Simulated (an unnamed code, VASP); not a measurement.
**Ni3Pt in VASP and in the unnamed code**

The input INCAR:

```
SYSTEM = Ni3Pt
PREC = Accurate
ENCUT = 690
EDIFF = 1E-6
ISMEAR = -1
SIGMA = 0.05
LREAL = .False.
LASPH = .True.
NELM = 200
ALGO = Normal
ISIF = 2
LWAVE = .False.
LCHARG = .False.
ISPIN = 2
MAGMOM = 1.5 1.5 1.5 0.6
LORBIT = 11
LMAXMIX = 4
NBANDS = 48
GGA_COMPAT = .False.
```

KPOINTS

```
Automatic mesh
0
Gamma
  9 9 9
  0 0 0
```

POSCAR

```
Ni3Pt
1.0
    3.4733642582      0.0000000000      0.0000000000
    0.0000000000      3.4733642582      0.0000000000
    0.0000000000      0.0000000000      3.4733642582
Ni Pt
3 1
Direct
    0.5000000000      0.0000000000      0.5000000000
    0.0000000000      0.5000000000      0.5000000000
    0.5000000000      0.5000000000      0.0000000000
    0.0000000000      0.0000000000      0.0000000000
```

Input for the unnamed code:

```yaml
crystal:
  lattice:
    - [3.4733642582, 0.0, 0.0]
    - [0.0, 3.4733642582, 0.0]
    - [0.0, 0.0, 3.4733642582]
  atoms:
    - { symbol: Ni, position: [0.5, 0.0, 0.5], spin: 1.5 }
    - { symbol: Ni, position: [0.0, 0.5, 0.5], spin: 1.5 }
    - { symbol: Ni, position: [0.5, 0.5, 0.0], spin: 1.5 }
    - { symbol: Pt, position: [0.0, 0.0, 0.0], spin: 0.6 }
magnetization:
  spin_polarized: true
kpoints:
  mp_grid: { grid: [9, 9, 9] }
scf:
  occupations: { method: fermi_dirac, width: 0.05 }
  lower_state_search: "off"
hamiltonian:
  xc: lda
  pseudopotentials: { kind: paw }
output:
  forces: true
  stress: true
  eigenvalues: true
  populations: true
  write_density: true
  write_potential: true
  elf: true
  volumetric_format: npy
```

Change from the starting cell: volume scaled by 0.88, PAW files.

Alike in both runs: task single point; functional LDA; k mesh 9 × 9 × 9; occupations fermi-dirac, width 0.05 eV; collinear spin.

|  | VASP | unnamed code |
| --- | --- | --- |
| version | VASP 6.6.1 | unnamed code |
| potentials or method | VASP PAW LDA potentials, release 64 (Ni_sv_GW, Pt_sv_GW) | PAW with the unnamed code's default frozen-core files, scalar-relativistic |
| plane-wave cutoff (eV) | 690 | 420 |
| valence electrons in the cell | 72 | 72 |

```csv
,VASP,unnamed code,unnamed code less VASP
pressure (GPa),24.6,24.3,-0.24
net moment per atom (μB),0.42,0.46,+0.034
size of the moment on the site where the two differ most (μB),0.49,0.54,+0.041
```

LDA's correlation is that of Perdew and Zunger in VASP and of Perdew and Wang (1992) in the unnamed code. Site moments also hang on the region over which each program counts them.

Spin-orbit coupling is off throughout.

Cost of the runs:

|  | VASP | unnamed code |
| --- | --- | --- |
| wall time | not given | 7.9 s |
| run on | 1 core | 2 threads |
| processor | AMD EPYC 7R43 (Zen 3) | Arm Neoverse V1 |
| launch command | `mpirun -np 1 vasp_std > vasp.out` | `dft run input.yaml --threads 2 --pin off --max-ram 6144MiB --backend cpu --events-out ev --progress --plain --runs-dir out` |

Each time is that of a single run on a host shared with other jobs, which can slow it. A time includes anything else that the run computed. The unnamed code was a development build.
